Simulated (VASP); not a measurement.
# Ru (P-3m1) in VASP: further runs

Ru is run at these levels: PBE; tasks: single point.

Program: VASP 6.6.1. These are calculated values, not measurements. Logs are shortened: lines on timing, memory, paths and dates and some standing lists are left out, and cuts for length are marked.

## Step 1: The cell of the first run

The structure is trigonal, space group P-3m1 (No. 164). Conventional cell: a = 2.720 Å, b = 2.720 Å, c = 4.297 Å, α = 90.00°, β = 90.00°, γ = 120.00°. Ru (site symmetry 3m) has 12 Ru at 2.35 to 2.99 Å within 3.1 Å.

## Step 2: Single point, PBE (atoms displaced along a vibrational mode)

The input, INCAR:

```
ALGO     = Fast           # electronic algorithm
EDIFF    = 1E-6           # SCF threshold, eV
ENCUT    = 520            # plane-wave cutoff, eV
GGA      = PE             # functional
ISIF     = 2              # what is computed and relaxed
ISMEAR   = 0              # smearing method
LASPH    = True           # aspherical terms in the spheres
LCHARG   = True           # write CHGCAR
LELF     = True           # ELF
LREAL    = False          # projectors in reciprocal space
LVHAR    = True         
LWAVE    = False          # write WAVECAR
NBANDS   = 21             # bands
NELM     = 80             # most SCF steps
PREC     = Accurate       # precision mode
SIGMA    = 0.15           # smearing width, eV
```

The input, KPOINTS:

```
k-points
0
Gamma
  24 24 14
```

The input, POSCAR:

```
Ru
1.0
    2.7200250909      0.0000000000      0.0000000000
   -1.3600125454      2.3556108276      0.0000000000
    0.0000000000      0.0000000000      4.2967694965
Ru
2
Direct
    0.3333333333      0.6666666667      0.2034534026
    0.6666666667      0.3333333333      0.7965465974
```

Potentials or basis: VASP PAW PBE potentials, release 64 (Ru_pv).

Run with:

```bash
$ cat potpaw_PBE.64/Ru_pv/POTCAR > POTCAR
$ mpirun -np 1 vasp_std > vasp.out
```

OUTCAR:

```text
EDIFF = 1E-6
   ENCUT = 520
   GGA = PE
   ISIF = 2
   ISMEAR = 0
   LASPH = True
   LREAL = False
   NELM = 80
   PREC = Accurate

 ion  position               nearest neighbor table
   1  0.333  0.667  0.203-   2 2.35   2 2.35   2 2.35   2 2.99   2 2.99   2 2.99
   2  0.667  0.333  0.797-   1 2.35   1 2.35   1 2.35   1 2.99   1 2.99   1 2.99

  LATTYP: Found a hexagonal cell.
 ALAT       =     2.7200250909
 C/A-ratio  =     1.5796800959

  Lattice vectors:

 A1 = (   2.7200250909,   0.0000000000,   0.0000000000)
 A2 = (  -1.3600125454,   2.3556108276,   0.0000000000)
 A3 = (   0.0000000000,   0.0000000000,   4.2967694965)

Analysis of symmetry for initial positions (statically):
=====================================================================
 Subroutine PRICEL returns:
 Original cell was already a primitive cell.

 Routine SETGRP: Setting up the symmetry group for a
 hexagonal supercell.

 Subroutine GETGRP returns: Found 12 space group operations
 (whereof 12 operations were pure point group operations)
 out of a pool of 24 trial point group operations.

The static configuration has the point symmetry D_3d.

Analysis of symmetry for dynamics (positions and initial velocities):
=====================================================================
 Subroutine PRICEL returns:
 Original cell was already a primitive cell.

 Routine SETGRP: Setting up the symmetry group for a
 hexagonal supercell.

 Subroutine GETGRP returns: Found 12 space group operations
 (whereof 12 operations were pure point group operations)
 out of a pool of 24 trial point group operations.

The dynamic configuration has the point symmetry D_3d.

 Subroutine INISYM returns: Found 12 space group operations
 (whereof 12 operations are pure point group operations),
 and found     1 'primitive' translations

----------------------------------------------------------------------------------------

                                     Primitive cell

  volume of cell :      27.5308

  direct lattice vectors                    reciprocal lattice vectors
     2.720025091  0.000000000  0.000000000     0.367643667  0.212259170  0.000000000
    -1.360012545  2.355610828  0.000000000     0.000000000  0.424518341  0.000000000
     0.000000000  0.000000000  4.296769496     0.000000000  0.000000000  0.232732987

  length of vectors
     2.720025091  2.720025091  4.296769496     0.424518341  0.424518341  0.232732987

  position of ions in fractional coordinates (direct lattice)
     0.333333333  0.666666667  0.203453403
     0.666666667  0.333333333  0.796546597

  ion indices of the primitive-cell ions
   primitive index   ion index
                 1           1
                 2           2

----------------------------------------------------------------------------------------

 KPOINTS: k-points

Automatic generation of k-mesh.
 Grid dimensions read from file:
 generate k-points for:   24   24   14

 Generating k-lattice:

  Cartesian coordinates                     Fractional coordinates (reciprocal lattice)
     0.015318486  0.008844132  0.000000000     0.041666667 -0.000000000  0.000000000
     0.000000000  0.017688264  0.000000000     0.000000000  0.041666667  0.000000000
     0.000000000  0.000000000  0.016623785     0.000000000  0.000000000  0.071428571

  Length of vectors
     0.017688264  0.017688264  0.016623785

  Shift w.r.t. Gamma in fractional coordinates (k-lattice)
     0.000000000  0.000000000  0.000000000

 Subroutine IBZKPT returns following result:
 ===========================================

 Found    776 irreducible k-points:

 Following reciprocal coordinates:
            Coordinates               Weight
  0.000000  0.000000  0.000000      1.000000
  0.041667  0.000000  0.000000      6.000000
  0.083333  0.000000  0.000000      6.000000
  0.125000 -0.000000  0.000000      6.000000
  0.166667  0.000000  0.000000      6.000000
  0.208333  0.000000  0.000000      6.000000
[... 16 lines left out ...]
  0.416667  0.041667  0.000000     12.000000
  0.458333  0.041667  0.000000     12.000000
 [... further k-points ...]
   k-points           NKPTS =    776   k-points in BZ     NKDIM =    776   number of bands    NBANDS=     21
   number of dos      NEDOS =    301   number of ions     NIONS =      2
   total plane-waves  NPLWV =  12800
   dimension x,y,z NGX =    20 NGY =   20 NGZ =   32
   dimension x,y,z NGXF=    40 NGYF=   40 NGZF=   64
   ions per type =               2
   NGX,Y,Z   is equivalent  to a cutoff of  12.22, 12.22, 12.38 a.u.
   NGXF,Y,Z  is equivalent  to a cutoff of  24.45, 24.45, 24.76 a.u.
 SYSTEM =  unknown system
   PREC   = accura    normal or accurate (medium, high low for compatibility)
   ISTART =      0    job   : 0-new  1-cont  2-samecut
   ICHARG =      2    charge: 1-file 2-atom 10-const
   ISPIN  =      1    spin polarized calculation?
   LNONCOLLINEAR =      F non collinear calculations
   LSORBIT =      F    spin-orbit coupling
   LASPH  =      T    aspherical Exc in radial PAW
   ENCUT  =  520.0 eV  38.22 Ry    6.18 a.u.   5.06  5.06  7.99*2*pi/ulx,y,z
   NELM   =     80;   NELMIN=  2; NELMDL= -5     # of ELM steps
   EDIFF  = 0.1E-05   stopping-criterion for ELM
   LREAL  =      F    real-space projection
   EDIFFG = 0.1E-04   stopping-criterion for IOM
   NSW    =      0    number of steps for IOM
   IBRION =     -1    ionic relax: 0-MD 1-quasi-New 2-CG
   NFREE  =      0    steps in history (QN), initial steepest desc. (CG)
   ISIF   =      2    stress and relaxation
   ISYM   =      2    0-nonsym 1-usesym 2-fastsym
   POTIM  = 0.5000    time-step for ionic-motion
   TEBEG  =    0.0;   TEEND  =   0.0 temperature during run
   PSTRESS=    0.0 pullay stress
   NELECT =      28.0000    total number of electrons
   NUPDOWN=      -1.0000    fix difference up-down
   EMIN   =  10.00;   EMAX   =-10.00  energy-range for DOS
   EFERMI =   0.00;   METHOD = LEGACY
   ISMEAR =     0;   SIGMA  =   0.15  broadening in eV -4-tet -1-fermi 0-gaus
   EFERMI_NEDOS =   21; number of points for ismear=-14 and -15
   IALGO  =     68    algorithm
   IMIX   =      4    mixing-type and parameters
     AMIX     =   0.40;   BMIX     =  1.00
     AMIX_MAG =   1.60;   BMIX_MAG =  1.00
  volume/ion in A,a.u.               =      13.77        92.89
  Fermi-wavevector in a.u.,A,eV,Ry     =   1.646347  3.111144 36.878020  2.710458
  Thomas-Fermi vector in A             =   2.735990
   LORBIT       =      0    0 simple, 1 ext, 2 COOP (PROOUT), +10 PAW based schemes
   GGA     = PE    functional components
   LHFCALC =     F    Hartree Fock is set to
   AEXX    =    0.0000 exact exchange contribution
   IVDW    =     0    specifies the selected vdW correction
   LEPSILON=     F    determine dielectric tensor
   LRPA    =     F    only Hartree local field effects (RPA)
 non-spin polarized calculation
 RMM-DIIS sequential band-by-band and
 Gauss-broadening in eV      SIGMA  =   0.15
  energy-cutoff  :      520.00
  volume of cell :       27.53
 maximum number of plane-waves:       762
   NGX = 11   NGY = 11   NGZ = 15

 number of electron      28.0000013 magnetization

 Free energy of the ion-electron system (eV)
  ---------------------------------------------------
  ext. energy  EPLUGINS =         0.00000000
  ---------------------------------------------------
  free energy    TOTEN  =       -17.30917153 eV

  energy without entropy =      -17.28215681  energy(sigma->0) =      -17.29566417

 E-fermi :  12.8129     XC(G=0): -13.9236

 val. band max:       12.8128927581   @ k =   0.0000   0.4167   0.3571
 cond. band min:      12.8136369531   @ k =   0.3333   0.2500   0.3571
 fundamental gap:      0.0007441949
 Fermi energy:        12.8129063105

 k-point     1 :       0.0000    0.0000    0.0000
  band No.  band energies     occupation
      1     -31.2882      2.00000
      2     -30.2584      2.00000
      3     -30.2584      2.00000
      4     -29.8663      2.00000
      5     -29.8663      2.00000
      6     -29.7366      2.00000
[... 13 lines left out ...]
     20      23.1563      0.00000
     21      23.1579      0.00000

 k-point     2 :       0.0417    0.0000    0.0000
  band No.  band energies     occupation
      1     -31.2837      2.00000
      2     -30.2777      2.00000
      3     -30.2637      2.00000
      4     -29.8768      2.00000
      5     -29.8668      2.00000
      6     -29.7335      2.00000
[... 13 lines left out ...]
     20      23.1563      0.00000
     21      23.1580      0.00000

 k-point     3 :       0.0833    0.0000    0.0000
  band No.  band energies     occupation
      1     -31.2708      2.00000
      2     -30.3320      2.00000
      3     -30.2792      2.00000
      4     -29.9075      2.00000
      5     -29.8686      2.00000
      6     -29.7267      2.00000
[... 13 lines left out ...]
     20      23.1563      0.00000
     21      23.1581      0.00000

 k-point     4 :       0.1250   -0.0000    0.0000
  band No.  band energies     occupation
      1     -31.2508      2.00000
      2     -30.4129      2.00000
      3     -30.3032      2.00000
      4     -29.9549      2.00000
      5     -29.8719      2.00000
      6     -29.7216      2.00000
[... 13 lines left out ...]
     20      23.1563      0.00000
     21      23.1583      0.00000

 k-point     5 :       0.1667    0.0000    0.0000
  band No.  band energies     occupation
      1     -31.2259      2.00000
      2     -30.5116      2.00000
      3     -30.3337      2.00000
      4     -30.0133      2.00000
      5     -29.8770      2.00000
      6     -29.7228      2.00000
[... 13 lines left out ...]
     20      23.1563      0.00000
     21      23.1585      0.00000
[... 382 lines left out ...]
     20      23.1546      0.00000
     21      23.6553      0.00000

 k-point    22 :       0.3750    0.0417    0.0000
  band No.  band energies     occupation
      1     -31.1499      2.00000
      2     -31.0367      2.00000
      3     -30.5230      2.00000
      4     -30.1978      2.00000
      5     -29.9293      2.00000
      6     -29.8833      2.00000
[... 13 lines left out ...]
     20      23.1561      0.00000
     21      23.9546      0.00000

 k-point    23 :       0.4167    0.0417    0.0000
  band No.  band energies     occupation
      1     -31.1619      2.00000
      2     -31.0781      2.00000
      3     -30.5385      2.00000
      4     -30.1840      2.00000
      5     -29.9366      2.00000
      6     -29.9211      2.00000
[... 13 lines left out ...]
     20      24.3905      0.00000
     21      25.8308      0.00000

 k-point    24 :       0.4583    0.0417    0.0000
  band No.  band energies     occupation
      1     -31.1724      2.00000
      2     -31.0963      2.00000
      3     -30.5465      2.00000
      4     -30.1702      2.00000
      5     -29.9516      2.00000
      6     -29.9349      2.00000
[... 13 lines left out ...]
     20      24.6497      0.00000
     21      25.5383      0.00000

 [... further k-points ...]
[... 5 lines left out ...]
  --------------------------------------------------------------------------------------
  -------------------------------------------------------------------------------------
  Total        3.1067194      3.1067194      9.2358604      0.0000000     -0.0000000     -0.0000000
  in kB      180.7982014    180.7982014    537.4888166      0.0000000     -0.0000000     -0.0000000
  external PRESSURE =     299.6950731 kB  Pullay stress =       0.0000000 kB

 VOLUME and BASIS-vectors are now :
 -----------------------------------------------------------------------------
  energy-cutoff  :      520.00
  volume of cell :       27.53
      direct lattice vectors                 reciprocal lattice vectors
     2.720025091  0.000000000  0.000000000     0.367643667  0.212259170  0.000000000
    -1.360012545  2.355610828  0.000000000     0.000000000  0.424518341  0.000000000
     0.000000000  0.000000000  4.296769496     0.000000000  0.000000000  0.232732987

 POSITION                                       TOTAL-FORCE (eV/Angst)
 -----------------------------------------------------------------------------------
     -0.00000      1.57041      0.87419         0.000000      0.000000      6.952616
      1.36001      0.78520      3.42258        -0.000000     -0.000000     -6.952616
 -----------------------------------------------------------------------------------
    total drift:                                0.000000     -0.000000      0.000000

  FREE ENERGIE OF THE ION-ELECTRON SYSTEM (eV)
  ---------------------------------------------------
  free  energy   TOTEN  =       -17.3091715258 eV

  energy  without entropy=      -17.2821568088  energy(sigma->0) =      -17.29566417
```

It took 3.1 min on 1 thread of Intel Xeon Platinum 8488C (Sapphire Rapids), shared host; peak memory 0.42 GiB.

Results:

```yaml
Free_energy: -17.3092 eV
Pressure: 30.0 GPa
Largest_force: 6.953 eV/Å
Band_gap_on_the_k_mesh: zero (bands 14 and 15 overlap by 2.30 eV)
```

Forces on the atoms (eV/Å):
```
Ru   0.000  0.000  6.953
Ru   0.000  0.000 -6.953
```

Levels at points of the mesh, in eV from the Fermi level:
```
           k point  band 10  band 11  band 12  band 13  band 14  band 15  band 16  band 17  band 18  band 19
(0.00, 0.00, 0.00)    -3.45    -3.42    -3.42    -2.40    -0.72    -0.72     1.57     1.57     2.23     8.09
(0.50, 0.00, 0.00)    -3.78    -2.00    -1.86    -1.26     0.88     1.28     2.33     3.80     6.05     8.96
(0.00, 0.00, 0.50)    -3.66    -3.66    -3.60    -3.60    -0.73     0.03     0.03     1.48     1.48    10.34
(0.50, 0.00, 0.50)    -3.33    -3.06    -0.06     0.20     0.48     0.98     1.79     2.04     4.32     8.78
```

Caveat: the cell differs from its parent crystal (atoms displaced along a vibrational mode); the stress differs along the axes, from 18 to 54 GPa; forces of over 1 eV/Å act on the atoms, so gaps and moduli don't describe the material at rest.

## Step 3: Single point, PBE (atoms displaced along a vibrational mode)

The input, INCAR:

```
PREC     = Accurate       # precision mode
ENCUT    = 520            # plane-wave cutoff, eV
EDIFF    = 1E-7           # SCF threshold, eV
ISMEAR   = 0              # smearing method
SIGMA    = 0.15           # smearing width, eV
LREAL    = False          # projectors in reciprocal space
LASPH    = True           # aspherical terms in the spheres
NELM     = 100            # most SCF steps
ALGO     = Fast           # electronic algorithm
ISIF     = 2              # what is computed and relaxed
LWAVE    = False          # write WAVECAR
LCHARG   = False          # write CHGCAR
GGA      = PE             # functional
NBANDS   = 21             # bands
```

The input, KPOINTS:

```
Automatic mesh
0
Gamma
  24 24 14
```

The input, POSCAR:

```
Ru
1.0
    2.7200250909      0.0000000000      0.0000000000
   -1.3600125454      2.3556108276      0.0000000000
    0.0000000000      0.0000000000      4.2967694965
Ru
2
Direct
    0.3333333333      0.6666666667      0.2849099481
    0.6666666667      0.3333333333      0.7150900519
```

Potentials or basis: VASP PAW PBE potentials, release 64 (Ru_pv).

Run with:

```bash
$ cat potpaw_PBE.64/Ru_pv/POTCAR > POTCAR
$ mpirun -np 1 vasp_std > vasp.out
```

Run time: 3.9 min. Hardware: 1 thread of Intel Xeon Platinum 8488C (Sapphire Rapids), shared host; peak memory 0.43 GiB.

Results (log left out):

```yaml
Free_energy: -17.8750 eV
Pressure: 16.6 GPa
Largest_force: 4.498 eV/Å
Band_gap_on_the_k_mesh: zero (bands 14 and 15 overlap by 2.53 eV)
```

Forces in eV/Å, atoms in the order of the input:
```
Ru   0.000  0.000 -4.498
Ru   0.000  0.000  4.498
```

Stress tensor (GPa, compression positive):
```
 9.40  0.00  0.00
 0.00  9.40  0.00
 0.00  0.00 30.85
```

Levels at points of the mesh, in eV from the Fermi level:
| k point | band 10 | band 11 | band 12 | band 13 | band 14 | band 15 | band 16 | band 17 | band 18 | band 19 |
| --- | --- | --- | --- | --- | --- | --- | --- | --- | --- | --- |
| (0.00, 0.00, 0.00) | -3.05 | -2.87 | -2.87 | -2.38 | -0.90 | -0.90 | 1.39 | 1.39 | 1.80 | 8.85 |
| (0.50, 0.00, 0.00) | -3.44 | -1.99 | -1.81 | -1.38 | 1.11 | 1.46 | 2.18 | 3.88 | 6.04 | 9.47 |
| (0.00, 0.00, 0.50) | -3.23 | -3.23 | -3.22 | -3.22 | -1.29 | 0.07 | 0.07 | 1.21 | 1.21 | 10.38 |
| (0.50, 0.00, 0.50) | -3.59 | -2.50 | 0.00 | 0.11 | 0.54 | 1.22 | 1.74 | 2.37 | 4.10 | 9.16 |

Caveat: the cell differs from its parent crystal (atoms displaced along a vibrational mode); the stress differs along the axes, from 9 to 31 GPa; forces of over 1 eV/Å act on the atoms, so gaps and moduli don't describe the material at rest.

(Continued in part 2 of 2.)
